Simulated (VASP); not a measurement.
Here is a VASP 6.6.1 calculation.

POSCAR

```
CaO
1.0
    0.0000000000      2.3975501144      2.3975501144
    2.3975501144      0.0000000000      2.3975501144
    2.3975501144      2.3975501144      0.0000000000
Ca O
1 1
Direct
    0.0000000000      0.0000000000      0.0000000000
    0.5000000000      0.5000000000      0.5000000000
```

File INCAR.step1:

```
  PREC = Accurate
  ENCUT = 520
  EDIFF = 1E-5
  ISMEAR = 0
  SIGMA = 0.01
  LREAL = F
  LASPH = T
  NELM = 100
  ALGO = Normal
  ISIF = 2
  LWAVE = T
  LCHARG = F
  NBANDS = 15
  GGA = PE
```

INCAR.step2

```
  PREC = Accurate
  ENCUT = 520
  EDIFF = 1E-6
  ISMEAR = 0
  SIGMA = 0.01
  LREAL = F
  LASPH = T
  NELM = 100
  ALGO = Normal
  ISIF = 2
  LWAVE = F
  LCHARG = F
  GGA = PE
  LHFCALC = T
  HFSCREEN = 0.2079
  PRECFOCK = Normal
  NBANDS = 15
  ISTART = 1
```

File KPOINTS:

```
Automatic mesh
0
Gamma
  6 6 6
```

Potentials or basis: VASP PAW PBE potentials, release 64 (Ca_sv, O).

The run is started by

```bash
$ cat potpaw_PBE.64/Ca_sv/POTCAR potpaw_PBE.64/O/POTCAR > POTCAR
$ cp INCAR.step1 INCAR
$ mpirun -np 1 vasp_std > vasp.out
$ cp INCAR.step2 INCAR
$ mpirun -np 1 vasp_std > vasp.out
```

Question: What does it give for the band gap on the k mesh?

Answer: 5.29 eV (least direct gap 5.72 eV).

Question: What does it give for the pressure?

Answer: 1.0 GPa.

Caveat: the PAW data sets were made with another functional, which shifts forces and pressure a little. A k mesh can miss the band edges.

Cost: a run of the HSE06 single point behind this (2 atoms in its input) took 15 min (wall time) on one MPI rank of AMD EPYC 9R45 (Zen 5). The host was shared with other jobs.
